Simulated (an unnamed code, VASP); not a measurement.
## CaO: VASP beside the unnamed code

INCAR

```
PREC = Accurate
ENCUT = 600
EDIFF = 1E-6
ISMEAR = 0
SIGMA = 0.1
LREAL = F
LASPH = T
NELM = 120
ALGO = Normal
ISIF = 2
LWAVE = F
LCHARG = F
NBANDS = 15
GGA_COMPAT = F
```

File KPOINTS:

```
regular mesh
0
Gamma
  6 6 6
```

The input POSCAR:

```
CaO
1.0
    0.0000000000      2.3900000000      2.3900000000
    2.3900000000      0.0000000000      2.3900000000
    2.3900000000      2.3900000000      0.0000000000
Ca O
1 1
Direct
    0.0000000000      0.0000000000      0.0000000000
    0.5000000000      0.5000000000      0.5000000000
```

Input for the unnamed code:

```yaml
crystal:
  lattice:
    - [0.0, 2.39, 2.39]
    - [2.39, 0.0, 2.39]
    - [2.39, 2.39, 0.0]
  atoms:
    - { symbol: Ca, position: [0.0, 0.0, 0.0] }
    - { symbol: O, position: [0.5, 0.5, 0.5] }
basis:
  ecutwfc: 420
kpoints:
  mp_grid: { grid: [6, 6, 6] }
hamiltonian:
  xc: lda
  pseudopotentials: { kind: paw, paw: { folder: soft_1 } }
scf:
  occupations: { method: gaussian, width: 0.1 }
output:
  forces: true
  stress: true
  eigenvalues: true
```

Alike in both runs: task single point; functional LDA; k mesh 6 × 6 × 6; occupations gaussian, width 0.1 eV; no spin polarisation.

```csv
,VASP,unnamed code
version,VASP 6.6.1,unnamed code
potentials or method,"VASP PAW LDA potentials, release 64 (Ca_sv, O), cutoff 600 eV","scalar-relativistic, plane waves, PAW"
valence electrons in the cell,16,16
```

|  | VASP | unnamed code | unnamed code less VASP |
| --- | --- | --- | --- |
| gap on the k mesh at the Fermi level (eV) | 3.45 | 3.48 | +0.026 |
| least direct gap on the mesh (eV) | 3.82 | 3.85 | +0.027 |
| pressure (GPa) | -4.6 | -5.4 | -0.74 |

LDA's correlation is that of Perdew and Zunger in VASP and of Perdew and Wang (1992) in the unnamed code.

Cost of the runs:

- unnamed code: 0.35 s of wall time on 2 threads of an AMD EPYC 7R13 (Zen 3), started by `dft run input.yaml --threads 2 --pin off --max-ram 32768MiB --backend cpu --events-out ev --progress --plain --runs-dir out`.

Each run was timed once on a host shared with other jobs, which can slow it. A time includes anything else that the run computed. The unnamed code was a development build. These times show the scale of the cost.
